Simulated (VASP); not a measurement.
# BN (Cc) in VASP: single point with r2SCAN

Aim: the single point of BN with r2SCAN.

Everything below comes from runs of VASP 6.6.1. Logs are shortened: lines on timing, memory, paths and dates and some standing lists are left out, and cuts for length are marked.

**1. The cell of the first run**

Symmetry: Cc, No. 9, monoclinic system. The conventional cell has a = 2.544 Å, b = 4.406 Å, c = 4.208 Å, α = 90.00°, β = 90.43°, γ = 90.00°. Within 2.1 Å of B (site symmetry 1) lie 4 N at 1.56 to 1.58 Å. N (site symmetry 1) has 4 B at 1.56 to 1.58 Å within 2.1 Å.

**2. Single point, r2SCAN (strain +0.0075 x Voigt [0, 0, 0, 0, 1, 0])**

POSCAR reads:

```
BN
1.0
    2.5439665232      0.0000000000      0.0095398745
   -1.2719832616      2.2031396355     -0.0047699372
    0.0157790435      0.0000000000      4.2077449317
B N
2 2
Direct
    0.6666666667      0.3333333333      0.9997995909
    0.3333333333      0.6666666667      0.4997995909
    0.6666666667      0.3333333333      0.6252004091
    0.3333333333      0.6666666667      0.1252004091
```

INCAR.step1 reads:

```
PREC = Accurate ; ENCUT = 1460
ISMEAR = 0 ; SIGMA = 0.05
LREAL = False ; LASPH = True
NELM = 120 ; NBANDS = 16
GGA = PE ; ALGO = Normal
EDIFF = 1E-5 ; LWAVE = True
LCHARG = False ; GGA_COMPAT = False
```

INCAR.step2 reads:

```
PREC = Accurate ; ENCUT = 1460
EDIFF = 1E-6 ; ISMEAR = 0
SIGMA = 0.05 ; LREAL = False
LASPH = True ; NELM = 120
ALGO = Normal ; ISIF = 2
LWAVE = False ; LCHARG = False
METAGGA = R2SCAN ; LMIXTAU = True
NBANDS = 16 ; ISTART = 1
GGA_COMPAT = False
```

KPOINTS reads:

```
regular mesh
0
Gamma
  12 12 6
```

Potentials or basis: VASP PAW PBE potentials, release 64 (B_h, N_h).

The run is started by

```
cat potpaw_PBE.64/B_h/POTCAR potpaw_PBE.64/N_h/POTCAR > POTCAR
cp INCAR.step1 INCAR
mpirun -np 1 vasp_std > vasp.out
cp INCAR.step2 INCAR
mpirun -np 1 vasp_std > vasp.out
```

OUTCAR:

```text
PREC = Accurate
   ENCUT = 1460
   EDIFF = 1E-6
   ISMEAR = 0
   LREAL = False
   LASPH = True
   NELM = 120
   ISIF = 2
   METAGGA = R2SCAN
   ISTART = 1

 ion  position               nearest neighbor table
   1  0.667  0.333  1.000-
   2  0.333  0.667  0.500-
   3  0.667  0.333  0.625-
   4  0.333  0.667  0.125-

  LATTYP: Found a base centered monoclinic cell.
 ALAT       =     2.5439844104
 B/A-ratio  =     1.7320386292
 C/A-ratio  =     1.6540095529
 COS(beta)  =    -0.0074998945

  Lattice vectors:

 A1 = (  -1.2719832616,   2.2031396355,  -0.0047699372)
 A2 = (  -1.2719832616,  -2.2031396355,  -0.0047699373)
 A3 = (   0.0157790435,   0.0000000000,   4.2077449317)

Analysis of symmetry for initial positions (statically):
=====================================================================
 Subroutine PRICEL returns:
 Original cell was already a primitive cell.

 Routine SETGRP: Setting up the symmetry group for a
 base centered monoclinic supercell.

 Subroutine GETGRP returns: Found  2 space group operations
 (whereof  1 operations were pure point group operations)
 out of a pool of  4 trial point group operations.

The static configuration has the point symmetry C_1 .
 The point group associated with its full space group is C_1h.

Analysis of symmetry for dynamics (positions and initial velocities):
=====================================================================
 Subroutine PRICEL returns:
 Original cell was already a primitive cell.

 Routine SETGRP: Setting up the symmetry group for a
 base centered monoclinic supercell.

 Subroutine GETGRP returns: Found  2 space group operations
 (whereof  1 operations were pure point group operations)
 out of a pool of  4 trial point group operations.

The dynamic configuration has the point symmetry C_1 .
 The point group associated with its full space group is C_1h.

 Subroutine INISYM returns: Found  2 space group operations
 (whereof  1 operations are pure point group operations),
 and found     1 'primitive' translations

----------------------------------------------------------------------------------------
[... 93 lines left out ...]
   LSORBIT =      F    spin-orbit coupling
   LASPH  =      T    aspherical Exc in radial PAW
   ENCUT  = 1460.0 eV 107.31 Ry   10.36 a.u.   7.93  7.93 13.11*2*pi/ulx,y,z
   NELM   =    120;   NELMIN=  2; NELMDL=  0     # of ELM steps
   EDIFF  = 0.1E-05   stopping-criterion for ELM
   LREAL  =      F    real-space projection
   EDIFFG = 0.1E-04   stopping-criterion for IOM
   NSW    =      0    number of steps for IOM
   IBRION =     -1    ionic relax: 0-MD 1-quasi-New 2-CG
   NFREE  =      0    steps in history (QN), initial steepest desc. (CG)
   ISIF   =      2    stress and relaxation
   ISYM   =      2    0-nonsym 1-usesym 2-fastsym
   POTIM  = 0.5000    time-step for ionic-motion
   TEBEG  =    0.0;   TEEND  =   0.0 temperature during run
   PSTRESS=    0.0 pullay stress
   NELECT =      16.0000    total number of electrons
   NUPDOWN=      -1.0000    fix difference up-down
   EMIN   =  10.00;   EMAX   =-10.00  energy-range for DOS
   EFERMI =   0.00;   METHOD = LEGACY
   ISMEAR =     0;   SIGMA  =   0.05  broadening in eV -4-tet -1-fermi 0-gaus
   EFERMI_NEDOS =   21; number of points for ismear=-14 and -15
   IALGO  =     38    algorithm
   IMIX   =      4    mixing-type and parameters
     AMIX     =   0.40;   BMIX     =  1.00
     AMIX_MAG =   1.60;   BMIX_MAG =  1.00
  volume/ion in A,a.u.               =       5.90        39.79
  Fermi-wavevector in a.u.,A,eV,Ry     =   1.438520  2.718409 28.155079  2.069340
  Thomas-Fermi vector in A             =   2.557478
   LORBIT       =      0    0 simple, 1 ext, 2 COOP (PROOUT), +10 PAW based schemes
   METAGGA = R2SCAN    functional components
   LHFCALC =     F    Hartree Fock is set to
   AEXX    =    0.0000 exact exchange contribution
   IVDW    =     0    specifies the selected vdW correction
   LEPSILON=     F    determine dielectric tensor
   LRPA    =     F    only Hartree local field effects (RPA)
 non-spin polarized calculation
 Gauss-broadening in eV      SIGMA  =   0.05
  energy-cutoff  :     1460.00
  volume of cell :       23.58
 maximum number of plane-waves:      3017
   NGX = 15   NGY = 15   NGZ = 27

 number of electron      16.0000000 magnetization

 Free energy of the ion-electron system (eV)
  ---------------------------------------------------
  ext. energy  EPLUGINS =         0.00000000
  ---------------------------------------------------
  free energy    TOTEN  =       -38.32852519 eV

  energy without entropy =      -38.32852519  energy(sigma->0) =      -38.32852519

 E-fermi :   9.3258     XC(G=0): -13.7557

 val. band max:        9.1137029256   @ k =   0.0000   0.0000   0.0000
 cond. band min:      14.8474358684   @ k =   0.3333   0.3333   0.0000
 fundamental gap:      5.7337329428
 Fermi energy:         9.3258379297

 k-point     1 :       0.0000    0.0000    0.0000
  band No.  band energies     occupation
      1     -12.3741      2.00000
      2      -8.1349      2.00000
      3      -2.2105      2.00000
      4       6.9039      2.00000
      5       6.9041      2.00000
      6       8.8367      2.00000
[... 433 lines left out ...]
      3      -0.5157      2.00000
      4       1.2984      2.00000
      5       2.2998      2.00000
      6       2.3917      2.00000
[... 8 lines left out ...]
     15      26.2027      0.00000
     16      27.5624      0.00000

 [... further k-points ...]

------------------------ aborting loop because EDIFF is reached ----------------------------------------

  FORCE on cell =-STRESS in cart. coord.  units (eV):
  Direction    XX          YY          ZZ          XY          YZ          ZX
  --------------------------------------------------------------------------------------
  -------------------------------------------------------------------------------------
  Total       -0.0675854     -0.0674585     -0.0615790      0.0000000     -0.0000000     -0.3895414
  in kB       -4.5916298     -4.5830051     -4.1835663      0.0000000     -0.0000000    -26.4647300
  external PRESSURE =      -4.4527337 kB  Pullay stress =       0.0000000 kB

 VOLUME and BASIS-vectors are now :
 -----------------------------------------------------------------------------
  energy-cutoff  :     1460.00
  volume of cell :       23.58
      direct lattice vectors                 reciprocal lattice vectors
     2.543966523  0.000000000  0.009539875     0.393092462  0.226948847 -0.001474097
    -1.271983262  2.203139635 -0.004769937     0.000000000  0.453897694  0.000000000
     0.015779043  0.000000000  4.207744932    -0.000891226 -0.000000000  0.237660333

 POSITION                                       TOTAL-FORCE (eV/Angst)
 -----------------------------------------------------------------------------------
      1.28776      0.73438      4.21167         0.015431     -0.000736     -0.001778
      0.00789      1.46876      2.10303         0.015431      0.000736     -0.001778
      1.28185      0.73438      2.63545        -0.015431     -0.001339      0.001778
      0.00198      1.46876      0.52681        -0.015431      0.001339      0.001778
 -----------------------------------------------------------------------------------
    total drift:                                0.000171     -0.000000     -0.007332

  FREE ENERGIE OF THE ION-ELECTRON SYSTEM (eV)
  ---------------------------------------------------
  free  energy   TOTEN  =       -38.3285251866 eV

  energy  without entropy=      -38.3285251866  energy(sigma->0) =      -38.32852519
```

OUTCAR.step1:

```text
PREC = Accurate
   ENCUT = 1460
   ISMEAR = 0
   LREAL = False
   LASPH = True
[... 688 lines left out ...]
      1.28776      0.73438      4.21167         0.019683     -0.000716     -0.007220
      0.00789      1.46876      2.10303         0.019683      0.000716     -0.007220
      1.28185      0.73438      2.63545        -0.019683     -0.001286      0.007220
      0.00198      1.46876      0.52681        -0.019683      0.001286      0.007220
 -----------------------------------------------------------------------------------
    total drift:                                0.000016     -0.000000      0.000229

  FREE ENERGIE OF THE ION-ELECTRON SYSTEM (eV)
  ---------------------------------------------------
  free  energy   TOTEN  =       -34.8682264794 eV

  energy  without entropy=      -34.8682264794  energy(sigma->0) =      -34.86822648
```

OSZICAR.step1:

```text
N       E                     dE             d eps       ncg     rms          rms(c)
DAV:   1     0.863596412159E+02    0.86360E+02   -0.15466E+04  7744   0.220E+03
DAV:   2    -0.297341877996E+02   -0.11609E+03   -0.10301E+03 11128   0.301E+02
DAV:   3    -0.367104515075E+02   -0.69763E+01   -0.69194E+01 10768   0.669E+01
DAV:   4    -0.367601939869E+02   -0.49742E-01   -0.49733E-01  8376   0.670E+00
DAV:   5    -0.367605709614E+02   -0.37697E-03   -0.37697E-03 10288   0.586E-01    0.852E+00
DAV:   6    -0.350091897214E+02    0.17514E+01   -0.21903E+00  9608   0.131E+01    0.324E+00
DAV:   7    -0.348941997017E+02    0.11499E+00   -0.41363E-01 10256   0.505E+00    0.177E+00
DAV:   8    -0.348694649594E+02    0.24735E-01   -0.54241E-02  9488   0.207E+00    0.287E-01
DAV:   9    -0.348680459134E+02    0.14190E-02   -0.44747E-03  9464   0.729E-01    0.135E-01
DAV:  10    -0.348682182625E+02   -0.17235E-03   -0.83411E-04  8920   0.290E-01    0.344E-02
DAV:  11    -0.348682274067E+02   -0.91443E-05   -0.11783E-04 10152   0.105E-01    0.144E-02
DAV:  12    -0.348682264794E+02    0.92727E-06   -0.12122E-05  4496   0.364E-02
   1 F= -.34868226E+02 E0= -.34868226E+02  d E =-.242533E-16
```

Run time: 8.4 min. Hardware: 1 thread of Intel Xeon 6975P-C (Granite Rapids), shared host; peak memory 0.49 GiB.

Results:

* Free energy: -38.3285 eV
* Pressure: -0.4 GPa
* Largest force: 0.016 eV/Å
* Band gap on the k mesh: 5.73 eV (least direct gap 9.00 eV)

Forces in eV/Å, atoms in the order of the input:
```
B    0.015 -0.001 -0.002
B    0.015  0.001 -0.002
N   -0.015 -0.001  0.002
N   -0.015  0.001  0.002
```

Caveat: the cell differs from its parent crystal (strain +0.0075 x Voigt [0, 0, 0, 0, 1, 0]); the PAW data sets were made with another functional, which shifts forces and pressure a little.
